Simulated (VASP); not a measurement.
# KMgF3 (P4/mmm) in VASP: further runs

Runs on KMgF3. Level: PBEsol. Tasks: single point.

Everything below comes from runs of VASP 6.6.1. Logs are shortened: lines on timing, memory, paths and dates and some standing lists are left out, and cuts for length are marked.

**1. The cell of the first run**

Symmetry: P4/mmm, No. 123, tetragonal system. The conventional cell has a = 3.931 Å, b = 3.931 Å, c = 4.027 Å, α = 90.00°, β = 90.00°, γ = 90.00°. K (site symmetry 4/mmm) has 12 F at 2.78 to 2.81 Å and 8 Mg at 3.43 Å within 3.7 Å. Mg (site symmetry 4/mmm) has 6 F at 1.97 to 2.01 Å within 2.6 Å. F (site symmetry mmm) has 2 Mg at 1.97 Å within 2.6 Å. Within 2.9 Å of F (site symmetry 4/mmm) lie 2 Mg at 2.01 Å and 4 K at 2.78 Å and 8 F at 2.81 Å.

**2. Single point, PBEsol (biaxial strain in the a-b plane: -1.5 %)**

File INCAR:

```
SYSTEM = KMgF3
PREC = Accurate ; ENCUT = 520
EDIFF = 1E-6 ; ISMEAR = 0
SIGMA = 0.02 ; LREAL = .FALSE.
LASPH = .TRUE. ; NELM = 80
ALGO = Normal ; ISIF = 2
LWAVE = .FALSE. ; LCHARG = .TRUE.
GGA = PS ; LELF = .TRUE.
LVHAR = .TRUE. ; NBANDS = 24
```

File KPOINTS:

```
regular mesh
0
G
  6 6 6
  0 0 0
```

File POSCAR:

```
KMgF3
1.0
    3.9313849712      0.0000000000      0.0000000000
    0.0000000000      3.9313849712      0.0000000000
    0.0000000000      0.0000000000      4.0271750618
K Mg F
1 1 3
Direct
    0.5000000000      0.5000000000      0.5000000000
    0.0000000000      0.0000000000      0.0000000000
    0.0000000000      0.5000000000      0.0000000000
    0.0000000000      0.0000000000      0.5000000000
    0.5000000000      0.0000000000      0.0000000000
```

Potentials or basis: VASP PAW PBE potentials, release 64 (K_sv, Mg, F).

On the command line:

```
> cat potpaw_PBE.64/K_sv/POTCAR potpaw_PBE.64/Mg/POTCAR potpaw_PBE.64/F/POTCAR > POTCAR
> mpirun -np 1 vasp_std > vasp.out
```

OUTCAR:

```text
SYSTEM = KMgF3
   PREC = Accurate
   ENCUT = 520
   EDIFF = 1E-6
   ISMEAR = 0
   LREAL = .FALSE.
   LASPH = .TRUE.
   NELM = 80
   ISIF = 2
   GGA = PS

 ion  position               nearest neighbor table
   1  0.500  0.500  0.500-   4 2.78   4 2.78   4 2.78   4 2.78   5 2.81   3 2.81   5 2.81   5 2.81
                             3 2.81   5 2.81   3 2.81   3 2.81   2 3.43   2 3.43   2 3.43   2 3.43
   2  0.000  0.000  0.000-   3 1.97   5 1.97   3 1.97   5 1.97   4 2.01   4 2.01   1 3.43   1 3.43
                             1 3.43   1 3.43   1 3.43   1 3.43   1 3.43   1 3.43
   3  0.000  0.500  0.000-   2 1.97   2 1.97   1 2.81   1 2.81   1 2.81   1 2.81
   4  0.000  0.000  0.500-   2 2.01   2 2.01   1 2.78   1 2.78   1 2.78   1 2.78
   5  0.500  0.000  0.000-   2 1.97   2 1.97   1 2.81   1 2.81   1 2.81   1 2.81

  LATTYP: Found a simple tetragonal cell.
 ALAT       =     3.9313849712
 C/A-ratio  =     1.0243654822

  Lattice vectors:

 A1 = (   3.9313849712,   0.0000000000,   0.0000000000)
 A2 = (   0.0000000000,   3.9313849712,   0.0000000000)
 A3 = (   0.0000000000,   0.0000000000,   4.0271750618)

Analysis of symmetry for initial positions (statically):
=====================================================================
 Subroutine PRICEL returns:
 Original cell was already a primitive cell.

 Routine SETGRP: Setting up the symmetry group for a
 simple tetragonal supercell.

 Subroutine GETGRP returns: Found 16 space group operations
 (whereof 16 operations were pure point group operations)
 out of a pool of 16 trial point group operations.

The static configuration has the point symmetry D_4h.

Analysis of symmetry for dynamics (positions and initial velocities):
=====================================================================
 Subroutine PRICEL returns:
 Original cell was already a primitive cell.

 Routine SETGRP: Setting up the symmetry group for a
 simple tetragonal supercell.

 Subroutine GETGRP returns: Found 16 space group operations
 (whereof 16 operations were pure point group operations)
 out of a pool of 16 trial point group operations.

The dynamic configuration has the point symmetry D_4h.

 Subroutine INISYM returns: Found 16 space group operations
 (whereof 16 operations are pure point group operations),
 and found     1 'primitive' translations

----------------------------------------------------------------------------------------

                                     Primitive cell

  volume of cell :      62.2432

  direct lattice vectors                    reciprocal lattice vectors
     3.931384971  0.000000000  0.000000000     0.254363286  0.000000000  0.000000000
     0.000000000  3.931384971  0.000000000     0.000000000  0.254363286  0.000000000
     0.000000000  0.000000000  4.027175062     0.000000000  0.000000000  0.248313020

  length of vectors
     3.931384971  3.931384971  4.027175062     0.254363286  0.254363286  0.248313020

  position of ions in fractional coordinates (direct lattice)
     0.500000000  0.500000000  0.500000000
     0.000000000  0.000000000  0.000000000
     0.000000000  0.500000000  0.000000000
     0.000000000  0.000000000  0.500000000
     0.500000000  0.000000000  0.000000000

  ion indices of the primitive-cell ions
   primitive index   ion index
                 1           1
                 2           2
                 3           3
                 4           4
                 5           5

----------------------------------------------------------------------------------------

 KPOINTS: regular mesh

Automatic generation of k-mesh.
 Grid dimensions read from file:
 generate k-points for:    6    6    6

 Generating k-lattice:

  Cartesian coordinates                     Fractional coordinates (reciprocal lattice)
     0.042393881  0.000000000  0.000000000     0.166666667  0.000000000  0.000000000
     0.000000000  0.042393881  0.000000000     0.000000000  0.166666667  0.000000000
     0.000000000  0.000000000  0.041385503     0.000000000  0.000000000  0.166666667

  Length of vectors
     0.042393881  0.042393881  0.041385503

  Shift w.r.t. Gamma in fractional coordinates (k-lattice)
     0.000000000  0.000000000  0.000000000

 Subroutine IBZKPT returns following result:
 ===========================================

 Found     40 irreducible k-points:

 Following reciprocal coordinates:
            Coordinates               Weight
  0.000000  0.000000  0.000000      1.000000
  0.166667  0.000000  0.000000      4.000000
  0.333333  0.000000  0.000000      4.000000
  0.500000  0.000000  0.000000      2.000000
  0.166667  0.166667  0.000000      4.000000
  0.333333  0.166667  0.000000      8.000000
[... 16 lines left out ...]
  0.333333  0.000000  0.333333      8.000000
  0.500000  0.000000  0.333333      4.000000
 [... further k-points ...]
   k-points           NKPTS =     40   k-points in BZ     NKDIM =     40   number of bands    NBANDS=     24
   number of dos      NEDOS =    301   number of ions     NIONS =      5
   total plane-waves  NPLWV =  27000
   dimension x,y,z NGX =    30 NGY =   30 NGZ =   30
   dimension x,y,z NGXF=    60 NGYF=   60 NGZF=   60
   ions per type =               1   1   3
   NGX,Y,Z   is equivalent  to a cutoff of  12.69, 12.69, 12.38 a.u.
   NGXF,Y,Z  is equivalent  to a cutoff of  25.37, 25.37, 24.77 a.u.
 SYSTEM =  KMgF3
   PREC   = accura    normal or accurate (medium, high low for compatibility)
   ISTART =      0    job   : 0-new  1-cont  2-samecut
   ICHARG =      2    charge: 1-file 2-atom 10-const
   ISPIN  =      1    spin polarized calculation?
   LNONCOLLINEAR =      F non collinear calculations
   LSORBIT =      F    spin-orbit coupling
   LASPH  =      T    aspherical Exc in radial PAW
   ENCUT  =  520.0 eV  38.22 Ry    6.18 a.u.   7.31  7.31  7.49*2*pi/ulx,y,z
   NELM   =     80;   NELMIN=  2; NELMDL= -5     # of ELM steps
   EDIFF  = 0.1E-05   stopping-criterion for ELM
   LREAL  =      F    real-space projection
   EDIFFG = 0.1E-04   stopping-criterion for IOM
   NSW    =      0    number of steps for IOM
   IBRION =     -1    ionic relax: 0-MD 1-quasi-New 2-CG
   NFREE  =      0    steps in history (QN), initial steepest desc. (CG)
   ISIF   =      2    stress and relaxation
   ISYM   =      2    0-nonsym 1-usesym 2-fastsym
   POTIM  = 0.5000    time-step for ionic-motion
   TEBEG  =    0.0;   TEEND  =   0.0 temperature during run
   PSTRESS=    0.0 pullay stress
   NELECT =      32.0000    total number of electrons
   NUPDOWN=      -1.0000    fix difference up-down
   EMIN   =  10.00;   EMAX   =-10.00  energy-range for DOS
   EFERMI =   0.00;   METHOD = LEGACY
   ISMEAR =     0;   SIGMA  =   0.02  broadening in eV -4-tet -1-fermi 0-gaus
   EFERMI_NEDOS =   21; number of points for ismear=-14 and -15
   IALGO  =     38    algorithm
   IMIX   =      4    mixing-type and parameters
     AMIX     =   0.40;   BMIX     =  1.00
     AMIX_MAG =   1.60;   BMIX_MAG =  1.00
  volume/ion in A,a.u.               =      12.45        84.01
  Fermi-wavevector in a.u.,A,eV,Ry     =   1.311478  2.478334 23.401667  1.719974
  Thomas-Fermi vector in A             =   2.441936
   LORBIT       =      0    0 simple, 1 ext, 2 COOP (PROOUT), +10 PAW based schemes
   GGA     = PS    functional components
   LHFCALC =     F    Hartree Fock is set to
   AEXX    =    0.0000 exact exchange contribution
   IVDW    =     0    specifies the selected vdW correction
   LEPSILON=     F    determine dielectric tensor
   LRPA    =     F    only Hartree local field effects (RPA)
 non-spin polarized calculation
 Gauss-broadening in eV      SIGMA  =   0.02
  energy-cutoff  :      520.00
  volume of cell :       62.24
 maximum number of plane-waves:      1694
 NGX is ok and might be reduce to    30

 number of electron      31.9999973 magnetization

 Free energy of the ion-electron system (eV)
  ---------------------------------------------------
  ext. energy  EPLUGINS =         0.00000000
  ---------------------------------------------------
  free energy    TOTEN  =       -25.24867522 eV

  energy without entropy =      -25.24867522  energy(sigma->0) =      -25.24867522

 E-fermi :  -1.5060     XC(G=0): -10.0343

 val. band max:       -1.6037092869   @ k =   0.5000   0.5000   0.5000
 cond. band min:       5.6301379387   @ k =   0.0000   0.0000   0.0000
 fundamental gap:      7.2338472256
 Fermi energy:        -1.5060343378

 k-point     1 :       0.0000    0.0000    0.0000
  band No.  band energies     occupation
      1     -27.0627      2.00000
      2     -21.6859      2.00000
      3     -21.0148      2.00000
      4     -20.9468      2.00000
      5     -10.6477      2.00000
      6     -10.6213      2.00000
[... 16 lines left out ...]
     23      12.4527      0.00000
     24      15.0232      0.00000

 k-point     2 :       0.1667    0.0000    0.0000
  band No.  band energies     occupation
      1     -27.0539      2.00000
      2     -21.6512      2.00000
      3     -21.0498      2.00000
      4     -20.9523      2.00000
      5     -10.6309      2.00000
      6     -10.6186      2.00000
[... 16 lines left out ...]
     23      12.4535      0.00000
     24      15.0090      0.00000

 k-point     3 :       0.3333    0.0000    0.0000
  band No.  band energies     occupation
      1     -27.0363      2.00000
      2     -21.5636      2.00000
      3     -21.1481      2.00000
      4     -20.9529      2.00000
      5     -10.6134      2.00000
      6     -10.5967      2.00000
[... 16 lines left out ...]
     23      12.4209      0.00000
     24      14.9142      0.00000
[... 514 lines left out ...]
 k-point    23 :       0.3333    0.0000    0.3333
  band No.  band energies     occupation
      1     -27.0193      2.00000
      2     -21.4600      2.00000
      3     -21.1466      2.00000
      4     -21.0499      2.00000
      5     -10.6831      2.00000
      6     -10.6295      2.00000
[... 16 lines left out ...]
     23      12.7232      0.00000
     24      13.2037      0.00000

 k-point    24 :       0.5000    0.0000    0.3333
  band No.  band energies     occupation
      1     -27.0122      2.00000
      2     -21.3614      2.00000
      3     -21.2369      2.00000
      4     -21.0537      2.00000
      5     -10.6844      2.00000
      6     -10.6679      2.00000
[... 16 lines left out ...]
     23      12.8771      0.00000
     24      13.2339      0.00000

 [... further k-points ...]

------------------------ aborting loop because EDIFF is reached ----------------------------------------

  FORCE on cell =-STRESS in cart. coord.  units (eV):
  Direction    XX          YY          ZZ          XY          YZ          ZX
  --------------------------------------------------------------------------------------
  -------------------------------------------------------------------------------------
  Total        0.8397419      0.8397419     -0.1422014      0.0000000      0.0000000      0.0000000
  in kB       21.6154729     21.6154729     -3.6603525      0.0000000      0.0000000      0.0000000
  external PRESSURE =      13.1901978 kB  Pullay stress =       0.0000000 kB

 VOLUME and BASIS-vectors are now :
 -----------------------------------------------------------------------------
  energy-cutoff  :      520.00
  volume of cell :       62.24
      direct lattice vectors                 reciprocal lattice vectors
     3.931384971  0.000000000  0.000000000     0.254363286  0.000000000  0.000000000
     0.000000000  3.931384971  0.000000000     0.000000000  0.254363286  0.000000000
     0.000000000  0.000000000  4.027175062     0.000000000  0.000000000  0.248313020

 POSITION                                       TOTAL-FORCE (eV/Angst)
 -----------------------------------------------------------------------------------
      1.96569      1.96569      2.01359         0.000000      0.000000      0.000000
      0.00000      0.00000      0.00000         0.000000      0.000000      0.000000
      0.00000      1.96569      0.00000         0.000000      0.000000      0.000000
      0.00000      0.00000      2.01359         0.000000      0.000000      0.000000
      1.96569      0.00000      0.00000         0.000000      0.000000      0.000000
 -----------------------------------------------------------------------------------
    total drift:                                0.000000     -0.000000      0.000000

  FREE ENERGIE OF THE ION-ELECTRON SYSTEM (eV)
  ---------------------------------------------------
  free  energy   TOTEN  =       -25.2486752170 eV

  energy  without entropy=      -25.2486752170  energy(sigma->0) =      -25.24867522
```

Wall time 74 s (1 thread of Oxide Virtual Turin-like, shared host); peak memory 0.17 GiB.

Results:

* Free energy: -25.2487 eV
* Pressure: 1.3 GPa
* Band gap on the k mesh: 7.23 eV (least direct gap 7.57 eV)

Stress tensor (GPa, compression positive):
```
 2.16  0.00  0.00
 0.00  2.16  0.00
 0.00  0.00 -0.37
```

Caveat: the cell differs from its parent crystal (biaxial strain in the a-b plane: -1.5 %); the PAW data sets were made with another functional, which shifts forces and pressure a little.

**3. Single point, PBEsol (biaxial strain in the a-b plane: +1.5 %, then relaxed in part)**

File INCAR:

```
  ALGO = Normal
  EDIFF = 1E-6
  ENCUT = 520
  GGA = PS
  ISIF = 2
  ISMEAR = 0
  LASPH = True
  LCHARG = False
  LREAL = False
  LWAVE = False
  NBANDS = 24
  NELM = 60
  PREC = Accurate
  SIGMA = 0.02
```

File KPOINTS:

```
k-points
0
Gamma
  6 6 6
```

Changes to POSCAR since step 2:

```diff
@@ -2,5 +2,5 @@
 1.0
-    3.9313849712      0.0000000000      0.0000000000
-    0.0000000000      3.9313849712      0.0000000000
-    0.0000000000      0.0000000000      4.0271750618
+    4.0511225845      0.0000000000      0.0000000000
+    0.0000000000      4.0511225845      0.0000000000
+    0.0000000000      0.0000000000      3.9585025801
 K Mg F
```

Potentials or basis: VASP PAW PBE potentials, release 64 (K_sv, Mg, F).

On the command line:

```
> cat potpaw_PBE.64/K_sv/POTCAR potpaw_PBE.64/Mg/POTCAR potpaw_PBE.64/F/POTCAR > POTCAR
> mpirun -np 1 vasp_std > vasp.out
```

Run time: 71 s. Hardware: 1 thread of Oxide Virtual Turin-like, shared host; peak memory 0.17 GiB.

It converged, with:

```yaml
Free_energy: -25.2496 eV
Pressure: -1.8 GPa
Band_gap_on_the_k_mesh: 6.93 eV (least direct gap 7.26 eV)
```

Stress tensor (GPa, compression positive):
```
-2.52  0.00  0.00
 0.00 -2.52  0.00
 0.00  0.00 -0.39
```

Levels at points of the mesh, in eV from the valence-band top:
```tsv
k point	band 12	band 13	band 14	band 15	band 16	band 17	band 18	band 19	band 20	band 21
(0.00, 0.00, 0.00)	-0.63	-0.58	-0.33	-0.33	-0.33	6.93	9.86	9.96	11.96	12.13
(0.50, 0.00, 0.00)	-0.86	-0.82	-0.80	-0.53	-0.52	9.76	10.01	10.88	12.52	12.72
(0.50, 0.50, 0.00)	-0.97	-0.97	-0.97	-0.97	-0.04	10.63	11.37	12.14	12.14	12.75
(0.00, 0.00, 0.50)	-0.93	-0.93	-0.84	-0.52	-0.52	9.86	10.06	11.05	12.60	12.60
(0.50, 0.00, 0.50)	-1.09	-1.01	-0.85	-0.85	-0.02	10.66	11.49	12.20	12.26	12.58
(0.50, 0.50, 0.50)	-1.14	-1.08	-0.02	0.00	0.00	10.20	10.20	10.21	13.53	13.89
```

Caveat: the cell differs from its parent crystal (biaxial strain in the a-b plane: +1.5 %, then relaxed in part); the PAW data sets were made with another functional, which shifts forces and pressure a little.

**4. Single point, PBEsol (biaxial strain in the a-b plane: +1.5 %)**

File INCAR:

```
SYSTEM = KMgF3
PREC = Accurate ; ENCUT = 520
EDIFF = 1E-6 ; ISMEAR = 0
SIGMA = 0.02 ; LREAL = .FALSE.
LASPH = .TRUE. ; NELM = 60
ALGO = Normal ; ISIF = 2
LWAVE = .FALSE. ; LCHARG = .FALSE.
GGA = PS ; NBANDS = 24
```

File KPOINTS:

```
Automatic mesh
0
G
  6 6 6
  0 0 0
```

Changes to POSCAR since step 3:

```diff
@@ -4,3 +4,3 @@
     0.0000000000      4.0511225845      0.0000000000
-    0.0000000000      0.0000000000      3.9585025801
+    0.0000000000      0.0000000000      3.9553324938
 K Mg F
```

On the command line:

```
> cat potpaw_PBE.64/K_sv/POTCAR potpaw_PBE.64/Mg/POTCAR potpaw_PBE.64/F/POTCAR > POTCAR
> mpirun -np 1 vasp_std > vasp.out
```

Wall time 63 s (1 thread of Oxide Virtual Turin-like, shared host); peak memory 0.17 GiB.

It converged, with:

```yaml
Free_energy: -25.2496 eV
Pressure: -1.8 GPa
Band_gap_on_the_k_mesh: 6.94 eV (least direct gap 7.26 eV)
```

Stress tensor (GPa, compression positive):
```
-2.49  0.00  0.00
 0.00 -2.49  0.00
 0.00  0.00 -0.28
```

Levels at points of the mesh, in eV from the valence-band top:
```
           k point  band 14  band 15  band 16  band 17  band 18  band 19
(0.00, 0.00, 0.00)    -0.33    -0.33    -0.33     6.94     9.86     9.96
(0.50, 0.00, 0.00)    -0.80    -0.53    -0.52     9.76    10.02    10.88
(0.50, 0.50, 0.00)    -0.97    -0.97    -0.04    10.64    11.37    12.14
(0.00, 0.00, 0.50)    -0.85    -0.52    -0.52     9.87    10.07    11.05
(0.50, 0.00, 0.50)    -0.85    -0.85    -0.02    10.66    11.50    12.20
(0.50, 0.50, 0.50)    -0.02     0.00     0.00    10.20    10.20    10.21
```

Caveat: the cell differs from its parent crystal (biaxial strain in the a-b plane: +1.5 %); the PAW data sets were made with another functional, which shifts forces and pressure a little. A k mesh can miss the band edges.

(Continued in part 2 of 2.)
